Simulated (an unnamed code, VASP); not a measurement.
**Two plane-wave programs on CdS**

```
Cd S
1.0
     0.00000    2.64066    2.64066
     2.64066    0.00000    2.64066
     2.75079    2.75079   -0.11013
Cd S
1 1
Direct
  0.00000 0.00000 0.00000
  0.50000 0.50000 0.50000
```

Alike in both runs: task single point; functional PBEsol; k mesh 12 × 12 × 12; occupations gaussian, width 0.05 eV; no spin polarisation.

|  | VASP | unnamed code |
| --- | --- | --- |
| version | VASP 6.6.1 | unnamed code |
| potentials or method | VASP PAW PBE potentials, release 64 (Cd, S) | scalar-relativistic, plane waves, PAW |
| plane-wave cutoff (eV) | 500 | 420 |
| valence electrons in the cell | 18 | 26 |

|  | VASP | unnamed code | unnamed code less VASP |
| --- | --- | --- | --- |
| gap on the k mesh at the Fermi level (eV) | none | none | - |
| pressure (GPa) | 0.9 | 0.3 | -0.56 |
| traceless stress, the component that is largest in VASP (GPa) | -1.46 | -1.48 | -0.021 |

VASP's potentials were made for PBE, not for PBEsol. A gap of «none» marks a metal or a gap that the smearing closes. VASP's potentials hold 18 valence electrons a cell and the unnamed code's 26, so a difference there can come from the potentials and not from the codes.

Time and hardware:

- unnamed code: 11 s of wall time on 1 thread (processor not recorded), started by `dft run input.yaml --threads 1 --pin off --max-ram 1331MiB --backend cpu --events-out ev --progress --plain --runs-dir out`.

Each run was timed once on a host shared with other jobs, which can slow it. A time includes anything else that the run computed. The unnamed code was a development build. These times show the scale of the cost.
